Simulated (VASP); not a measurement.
# InP (F-43m) in VASP: single point with r2SCAN+rVV10

Aim: the single point of InP with r2SCAN+rVV10.

Program: VASP 6.6.1. These are calculated values, not measurements. Logs are shortened: lines on timing, memory, paths and dates and some standing lists are left out, and cuts for length are marked.

### 1 The cell of the first run

It takes space group F-43m (No. 216, cubic). Conventional cell: a = 5.904 Å, b = 5.904 Å, c = 5.904 Å, α = 90.00°, β = 90.00°, γ = 90.00°. Within 3.4 Å of In (site symmetry -43m) lie 4 P at 2.56 Å. P (site symmetry -43m) has 4 In at 2.56 Å within 3.4 Å.

### 2 Single point, r2SCAN+rVV10

The input, POSCAR:

```
InP
1.0
    0.0000000000      2.9519763900      2.9519763900
    2.9519763900      0.0000000000      2.9519763900
    2.9519763900      2.9519763900      0.0000000000
In P
1 1
Direct
    0.0000000000      0.0000000000      0.0000000000
    0.7500000000      0.7500000000      0.7500000000
```

The input, INCAR.step1:

```
SYSTEM = InP
PREC = Accurate
ENCUT = 550
ISMEAR = 0
SIGMA = 0.1
LREAL = .False.
LASPH = .True.
NELM = 120
NBANDS = 16
GGA = PE
ALGO = Normal
EDIFF = 1E-5
LWAVE = .True.
LCHARG = .False.
GGA_COMPAT = .False.
```

The input, INCAR.step2:

```
SYSTEM = InP
PREC = Accurate
ENCUT = 550
EDIFF = 1E-6
ISMEAR = 0
SIGMA = 0.1
LREAL = .False.
LASPH = .True.
NELM = 120
ALGO = Normal
ISIF = 2
LWAVE = .False.
LCHARG = .False.
METAGGA = R2SCAN
LMIXTAU = .True.
LUSE_VDW = .True.
IVDW_NL = 2
BPARAM = 11.95
CPARAM = 0.0093
NBANDS = 16
ISTART = 1
GGA_COMPAT = .False.
```

The input, KPOINTS:

```
Automatic mesh
0
Gamma
  6 6 6
  0 0 0
```

Potentials or basis: VASP PAW PBE potentials, release 64 (In_d, P).

Run with:

```bash
$ cat potpaw_PBE.64/In_d/POTCAR potpaw_PBE.64/P/POTCAR > POTCAR
$ cp INCAR.step1 INCAR
$ mpirun -np 1 vasp_std > vasp.out
$ cp INCAR.step2 INCAR
$ mpirun -np 1 vasp_std > vasp.out
```

OUTCAR:

```text
SYSTEM = InP
   PREC = Accurate
   ENCUT = 550
   EDIFF = 1E-6
   ISMEAR = 0
   LREAL = .False.
   LASPH = .True.
   NELM = 120
   ISIF = 2
   METAGGA = R2SCAN
   IVDW_NL = 2
   BPARAM = 11.95
   ISTART = 1

 ion  position               nearest neighbor table
   1  0.000  0.000  0.000-   2 2.56   2 2.56   2 2.56   2 2.56
   2  0.750  0.750  0.750-   1 2.56   1 2.56   1 2.56   1 2.56

  LATTYP: Found a face centered cubic cell.
 ALAT       =     5.9039527800

  Lattice vectors:

 A1 = (   0.0000000000,   2.9519763900,   2.9519763900)
 A2 = (   2.9519763900,   0.0000000000,   2.9519763900)
 A3 = (   2.9519763900,   2.9519763900,   0.0000000000)

Analysis of symmetry for initial positions (statically):
=====================================================================
 Subroutine PRICEL returns:
 Original cell was already a primitive cell.

 Routine SETGRP: Setting up the symmetry group for a
 face centered cubic supercell.

 Subroutine GETGRP returns: Found 24 space group operations
 (whereof 24 operations were pure point group operations)
 out of a pool of 48 trial point group operations.

The static configuration has the point symmetry T_d .

Analysis of symmetry for dynamics (positions and initial velocities):
=====================================================================
 Subroutine PRICEL returns:
 Original cell was already a primitive cell.

 Routine SETGRP: Setting up the symmetry group for a
 face centered cubic supercell.

 Subroutine GETGRP returns: Found 24 space group operations
 (whereof 24 operations were pure point group operations)
 out of a pool of 48 trial point group operations.

The dynamic configuration has the point symmetry T_d .

 Subroutine INISYM returns: Found 24 space group operations
 (whereof 24 operations are pure point group operations),
 and found     1 'primitive' translations

----------------------------------------------------------------------------------------

                                     Primitive cell

  volume of cell :      51.4480

  direct lattice vectors                    reciprocal lattice vectors
     0.000000000  2.951976390  2.951976390    -0.169378048  0.169378048  0.169378048
     2.951976390  0.000000000  2.951976390     0.169378048 -0.169378048  0.169378048
     2.951976390  2.951976390  0.000000000     0.169378048  0.169378048 -0.169378048

  length of vectors
     4.174725047  4.174725047  4.174725047     0.293371386  0.293371386  0.293371386

  position of ions in fractional coordinates (direct lattice)
     0.000000000  0.000000000  0.000000000
     0.750000000  0.750000000  0.750000000

  ion indices of the primitive-cell ions
   primitive index   ion index
                 1           1
                 2           2

----------------------------------------------------------------------------------------

 KPOINTS: Automatic mesh

Automatic generation of k-mesh.
 Grid dimensions read from file:
 generate k-points for:    6    6    6

 Generating k-lattice:

  Cartesian coordinates                     Fractional coordinates (reciprocal lattice)
    -0.028229675  0.028229675  0.028229675     0.166666667  0.000000000  0.000000000
     0.028229675 -0.028229675  0.028229675     0.000000000  0.166666667  0.000000000
     0.028229675  0.028229675 -0.028229675     0.000000000  0.000000000  0.166666667

  Length of vectors
     0.048895231  0.048895231  0.048895231

  Shift w.r.t. Gamma in fractional coordinates (k-lattice)
     0.000000000  0.000000000  0.000000000

 Subroutine IBZKPT returns following result:
 ===========================================

 Found     16 irreducible k-points:

 Following reciprocal coordinates:
            Coordinates               Weight
  0.000000  0.000000  0.000000      1.000000
  0.166667  0.000000  0.000000      8.000000
  0.333333  0.000000  0.000000      8.000000
  0.500000  0.000000  0.000000      4.000000
  0.166667  0.166667  0.000000      6.000000
  0.333333  0.166667  0.000000     24.000000
[... 8 lines left out ...]
 -0.333333  0.333333  0.166667     24.000000
 -0.333333  0.500000  0.166667     12.000000
   k-points           NKPTS =     16   k-points in BZ     NKDIM =     16   number of bands    NBANDS=     16
   number of dos      NEDOS =    301   number of ions     NIONS =      2
   total plane-waves  NPLWV =  32768
   dimension x,y,z NGX =    32 NGY =   32 NGZ =   32
   dimension x,y,z NGXF=    64 NGYF=   64 NGZF=   64
   ions per type =               1   1
   NGX,Y,Z   is equivalent  to a cutoff of  12.74, 12.74, 12.74 a.u.
   NGXF,Y,Z  is equivalent  to a cutoff of  25.49, 25.49, 25.49 a.u.
 SYSTEM =  InP
   PREC   = accura    normal or accurate (medium, high low for compatibility)
   ISTART =      1    job   : 0-new  1-cont  2-samecut
   ICHARG =      0    charge: 1-file 2-atom 10-const
   ISPIN  =      1    spin polarized calculation?
   LNONCOLLINEAR =      F non collinear calculations
   LSORBIT =      F    spin-orbit coupling
   LASPH  =      T    aspherical Exc in radial PAW
   ENCUT  =  550.0 eV  40.42 Ry    6.36 a.u.   7.98  7.98  7.98*2*pi/ulx,y,z
   NELM   =    120;   NELMIN=  2; NELMDL=  0     # of ELM steps
   EDIFF  = 0.1E-05   stopping-criterion for ELM
   LREAL  =      F    real-space projection
   EDIFFG = 0.1E-04   stopping-criterion for IOM
   NSW    =      0    number of steps for IOM
   IBRION =     -1    ionic relax: 0-MD 1-quasi-New 2-CG
   NFREE  =      0    steps in history (QN), initial steepest desc. (CG)
   ISIF   =      2    stress and relaxation
   ISYM   =      2    0-nonsym 1-usesym 2-fastsym
   POTIM  = 0.5000    time-step for ionic-motion
   TEBEG  =    0.0;   TEEND  =   0.0 temperature during run
   PSTRESS=    0.0 pullay stress
   NELECT =      18.0000    total number of electrons
   NUPDOWN=      -1.0000    fix difference up-down
   EMIN   =  10.00;   EMAX   =-10.00  energy-range for DOS
   EFERMI =   0.00;   METHOD = LEGACY
   ISMEAR =     0;   SIGMA  =   0.10  broadening in eV -4-tet -1-fermi 0-gaus
   EFERMI_NEDOS =   21; number of points for ismear=-14 and -15
   IALGO  =     38    algorithm
   IMIX   =      4    mixing-type and parameters
     AMIX     =   0.40;   BMIX     =  1.00
     AMIX_MAG =   1.60;   BMIX_MAG =  1.00
  volume/ion in A,a.u.               =      25.72       173.59
  Fermi-wavevector in a.u.,A,eV,Ry     =   1.153567  2.179925 18.105499  1.330717
  Thomas-Fermi vector in A             =   2.290210
   LORBIT       =      0    0 simple, 1 ext, 2 COOP (PROOUT), +10 PAW based schemes
   METAGGA = R2SCAN    functional components
   LHFCALC =     F    Hartree Fock is set to
   AEXX    =    0.0000 exact exchange contribution
   IVDW_NL    =     2    kernel type
   BPARAM     =11.9500
   IVDW    =     0    specifies the selected vdW correction
   LEPSILON=     F    determine dielectric tensor
   LRPA    =     F    only Hartree local field effects (RPA)
 non-spin polarized calculation
 Gauss-broadening in eV      SIGMA  =   0.10
  energy-cutoff  :      550.00
  volume of cell :       51.45
 maximum number of plane-waves:      1527
   NGX = 15   NGY = 15   NGZ = 15

 number of electron      18.0000009 magnetization

 Free energy of the ion-electron system (eV)
  ---------------------------------------------------
  ext. energy  EPLUGINS =         0.00000000
  ---------------------------------------------------
  free energy    TOTEN  =       -31.80140667 eV

  energy without entropy =      -31.80140667  energy(sigma->0) =      -31.80140667

 E-fermi :   5.2069     XC(G=0):  -9.8396

 val. band max:        4.7676605803   @ k =   0.0000   0.0000   0.0000
 cond. band min:       5.7785696699   @ k =   0.0000   0.0000   0.0000
 fundamental gap:      1.0109090896
 Fermi energy:         5.2068937452

 k-point     1 :       0.0000    0.0000    0.0000
  band No.  band energies     occupation
      1      -9.8356      2.00000
      2      -9.8356      2.00000
      3      -9.8356      2.00000
      4      -9.6675      2.00000
      5      -9.6675      2.00000
      6      -7.0895      2.00000
[... 8 lines left out ...]
     15      14.6380      0.00000
     16      14.6380      0.00000

 k-point     2 :       0.1667    0.0000    0.0000
  band No.  band energies     occupation
      1      -9.8693      2.00000
      2      -9.8230      2.00000
      3      -9.8230      2.00000
      4      -9.6671      2.00000
      5      -9.6671      2.00000
      6      -6.7695      2.00000
[... 8 lines left out ...]
     15      13.7816      0.00000
     16      14.6203      0.00000

 k-point     3 :       0.3333    0.0000    0.0000
  band No.  band energies     occupation
      1      -9.9311      2.00000
      2      -9.8022      2.00000
      3      -9.8022      2.00000
      4      -9.6612      2.00000
      5      -9.6612      2.00000
      6      -5.9504      2.00000
[... 8 lines left out ...]
     15      14.2993      0.00000
     16      14.2993      0.00000

 k-point     4 :       0.5000    0.0000    0.0000
  band No.  band energies     occupation
      1      -9.9598      2.00000
      2      -9.7946      2.00000
      3      -9.7946      2.00000
      4      -9.6553      2.00000
      5      -9.6553      2.00000
      6      -5.3499      2.00000
[... 8 lines left out ...]
     15      15.9311      0.00000
     16      15.9311      0.00000

 k-point     5 :       0.1667    0.1667    0.0000
  band No.  band energies     occupation
      1      -9.8924      2.00000
      2      -9.8103      2.00000
      3      -9.8103      2.00000
      4      -9.6780      2.00000
      5      -9.6588      2.00000
      6      -6.6644      2.00000
[... 8 lines left out ...]
     15      14.9060      0.00000
     16      15.6683      0.00000

 k-point     6 :       0.3333    0.1667    0.0000
  band No.  band energies     occupation
      1      -9.9410      2.00000
      2      -9.7918      2.00000
      3      -9.7867      2.00000
      4      -9.6826      2.00000
      5      -9.6515      2.00000
      6      -6.0036      2.00000
[... 8 lines left out ...]
     15      15.2023      0.00000
     16      15.9419      0.00000

 k-point     7 :       0.5000    0.1667    0.0000
  band No.  band energies     occupation
      1      -9.9691      2.00000
      2      -9.7859      2.00000
      3      -9.7769      2.00000
      4      -9.6721      2.00000
      5      -9.6516      2.00000
      6      -5.2295      2.00000
[... 8 lines left out ...]
     15      15.9830      0.00000
     16      16.2261      0.00000

 k-point     8 :      -0.3333    0.1667    0.0000
  band No.  band energies     occupation
      1      -9.9567      2.00000
      2      -9.7890      2.00000
      3      -9.7852      2.00000
      4      -9.6648      2.00000
      5      -9.6609      2.00000
      6      -5.4447      2.00000
[... 8 lines left out ...]
     15      15.2447      0.00000
     16      16.4059      0.00000

 k-point     9 :      -0.1667    0.1667    0.0000
  band No.  band energies     occupation
      1      -9.9120      2.00000
      2      -9.8084      2.00000
      3      -9.8017      2.00000
      4      -9.6724      2.00000
      5      -9.6603      2.00000
      6      -6.2771      2.00000
[... 8 lines left out ...]
     15      14.6651      0.00000
     16      16.1612      0.00000

 k-point    10 :       0.3333    0.3333    0.0000
  band No.  band energies     occupation
      1      -9.9868      2.00000
      2      -9.7576      2.00000
      3      -9.7576      2.00000
      4      -9.7032      2.00000
      5      -9.6413      2.00000
      6      -5.5654      2.00000
[... 8 lines left out ...]
     15      15.5932      0.00000
     16      18.5489      0.00000

 k-point    11 :       0.5000    0.3333    0.0000
  band No.  band energies     occupation
      1     -10.0050      2.00000
      2      -9.7526      2.00000
      3      -9.7444      2.00000
      4      -9.7020      2.00000
      5      -9.6406      2.00000
      6      -4.9136      2.00000
[... 8 lines left out ...]
     15      16.1596      0.00000
     16      17.3386      0.00000

 k-point    12 :      -0.3333    0.3333    0.0000
  band No.  band energies     occupation
      1      -9.9864      2.00000
      2      -9.7714      2.00000
      3      -9.7556      2.00000
      4      -9.6817      2.00000
      5      -9.6553      2.00000
      6      -4.8422      2.00000
[... 8 lines left out ...]
     15      14.4106      0.00000
     16      18.4472      0.00000

 k-point    13 :       0.5000    0.5000    0.0000
  band No.  band energies     occupation
      1     -10.0278      2.00000
      2      -9.7304      2.00000
      3      -9.7304      2.00000
      4      -9.7170      2.00000
      5      -9.6325      2.00000
      6      -4.6955      2.00000
[... 8 lines left out ...]
     15      16.0769      0.00000
     16      17.0932      0.00000

 k-point    14 :       0.5000    0.3333    0.1667
  band No.  band energies     occupation
      1      -9.9746      2.00000
      2      -9.7791      2.00000
      3      -9.7616      2.00000
      4      -9.6867      2.00000
      5      -9.6495      2.00000
      6      -5.3166      2.00000
[... 8 lines left out ...]
     15      16.3847      0.00000
     16      17.0734      0.00000

 k-point    15 :      -0.3333    0.3333    0.1667
  band No.  band energies     occupation
      1      -9.9854      2.00000
      2      -9.7788      2.00000
      3      -9.7503      2.00000
      4      -9.6817      2.00000
      5      -9.6541      2.00000
      6      -4.8413      2.00000
[... 8 lines left out ...]
     15      16.3811      0.00000
     16      16.8907      0.00000

 k-point    16 :      -0.3333    0.5000    0.1667
  band No.  band energies     occupation
      1     -10.0048      2.00000
      2      -9.7614      2.00000
      3      -9.7356      2.00000
      4      -9.6972      2.00000
      5      -9.6455      2.00000
      6      -4.6392      2.00000
[... 8 lines left out ...]
     15      16.5540      0.00000
     16      17.3055      0.00000

------------------------ aborting loop because EDIFF is reached ----------------------------------------

  FORCE on cell =-STRESS in cart. coord.  units (eV):
  Direction    XX          YY          ZZ          XY          YZ          ZX
  --------------------------------------------------------------------------------------
  -------------------------------------------------------------------------------------
  Total       -0.2155228     -0.2155228     -0.2155228     -0.0000000     -0.0000000      0.0000000
  in kB       -6.7117419     -6.7117419     -6.7117419     -0.0000000     -0.0000000      0.0000000
  external PRESSURE =      -6.7117419 kB  Pullay stress =       0.0000000 kB

 VOLUME and BASIS-vectors are now :
 -----------------------------------------------------------------------------
  energy-cutoff  :      550.00
  volume of cell :       51.45
      direct lattice vectors                 reciprocal lattice vectors
     0.000000000  2.951976390  2.951976390    -0.169378048  0.169378048  0.169378048
     2.951976390  0.000000000  2.951976390     0.169378048 -0.169378048  0.169378048
     2.951976390  2.951976390  0.000000000     0.169378048  0.169378048 -0.169378048

 POSITION                                       TOTAL-FORCE (eV/Angst)
 -----------------------------------------------------------------------------------
      0.00000      0.00000      0.00000         0.000000      0.000000      0.000000
      4.42796      4.42796      4.42796        -0.000000     -0.000000     -0.000000
 -----------------------------------------------------------------------------------
    total drift:                                0.000000      0.000000      0.000000

  FREE ENERGIE OF THE ION-ELECTRON SYSTEM (eV)
  ---------------------------------------------------
  free  energy   TOTEN  =       -31.8014066668 eV

  energy  without entropy=      -31.8014066668  energy(sigma->0) =      -31.80140667
```

Wall time 90 s (1 thread of Intel Xeon 8481C, shared host); peak memory 0.32 GiB.

Results:

| Item | Value |
| --- | --- |
| Free energy | -31.8014 eV |
| Pressure | -0.7 GPa |
| Band gap on the k mesh | 1.01 eV |

Levels at points of the mesh, in eV from the valence-band top:
```tsv
k point	band 7	band 8	band 9	band 10	band 11	band 12
(0.00, 0.00, 0.00)	0.00	0.00	0.00	1.01	4.42	4.42
(0.50, 0.00, 0.00)	-5.78	-0.98	-0.98	1.78	5.13	5.13
(0.50, 0.50, 0.00)	-5.79	-2.35	-2.35	1.97	2.51	9.68
```

Caveat: the PAW data sets were made with another functional, which shifts forces and pressure a little; spin-orbit coupling is left out, which moves the levels of the heavy elements.
